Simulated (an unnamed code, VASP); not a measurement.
## One calculation of ZrSi2, two programs

```
Zr Si
1.0
    -1.64345    1.64345    4.58673
     1.64345   -1.64345    4.58673
     1.64345    1.64345   -4.58673
Zr Si
1 2
Cartesian
  0.0000 0.0000 4.5867
  0.0000 0.0000 1.7417
  0.0000 0.0000 7.4318
```

Change from the starting cell: species swapped into the VAu2 type (Cmcm, No. 63).

Alike in both runs: functional PBE; k mesh 16 × 16 × 16; occupations gaussian, width 0.1 eV; no spin polarisation.

The unnamed code relaxed the structure, and its values are those at the end. VASP's run is a single point on that final structure, the one shown.

```csv
,VASP,unnamed code
version,VASP 6.6.1,unnamed code
potentials or method,"VASP PAW PBE potentials, release 64 (Zr_sv, Si)","scalar-relativistic, plane waves, PAW"
plane-wave cutoff (eV),520,420
valence electrons in the cell,20,20
```

|  | VASP | unnamed code | unnamed code less VASP |
| --- | --- | --- | --- |
| gap on the k mesh at the Fermi level (eV) | none | none | - |
| pressure (GPa) | 0.0 | 0.0 | -0.02 |

A gap of «none» marks a metal or a gap that the smearing closes.

Run times:

- unnamed code: 49 s of wall time on 1 thread of an Arm Neoverse V2, started by `dft run input.yaml --threads 1 --pin off --max-ram 2560MiB --backend cpu --events-out ev --progress --plain --runs-dir out`.

Each run was timed once on a host shared with other jobs, which can slow it. The unnamed code's time covers its whole relaxation, of 5 steps. The unnamed code was a development build.
